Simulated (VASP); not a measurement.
Here is a VASP 6.6.1 calculation.

Contents of INCAR:

```
ALGO = Normal
EDIFF = 1E-6
ENCUT = 500
GGA = PS
GGA_COMPAT = F
ISIF = 2
ISMEAR = -1
IVDW = 13
LASPH = T
LCHARG = T
LELF = T
LREAL = F
LVHAR = T
LWAVE = F
NBANDS = 13
NELM = 120
PREC = Accurate
SIGMA = 0.05
```

The input KPOINTS:

```
k-points
0
Gamma
  15 15 8
```

Contents of POSCAR:

```
S
1.0
    2.3664776461      0.0000000000      0.0000000000
   -1.1832388231      2.0494297590      0.0000000000
    0.0000000000      0.0000000000      3.2988760482
S
2
Direct
    0.3333333333      0.6666666667      0.2500000000
    0.6666666667      0.3333333333      0.7500000000
```

Potentials or basis: VASP PAW PBE potentials, release 64 (S).

Command:

```console
$ cat potpaw_PBE.64/S/POTCAR > POTCAR
$ mpirun -np 1 vasp_std > vasp.out
```

(1) Estimate the band gap on the k mesh.

(2) Predict the dispersion energy per atom.

(3) What does it give for the pressure?

## Answers

(1) zero (bands 6 and 7 overlap by 10.15 eV).

(2) -0.424 eV.

(3) 199.0 GPa.

Caveat: the cell stands under pressure; the PAW data sets were made with another functional, which shifts forces and pressure a little.

The PBEsol+D4 single point behind this (2 atoms in its input) took 22 s on one MPI rank of Intel Xeon 8481C. The host was shared with other jobs, which can slow a run.
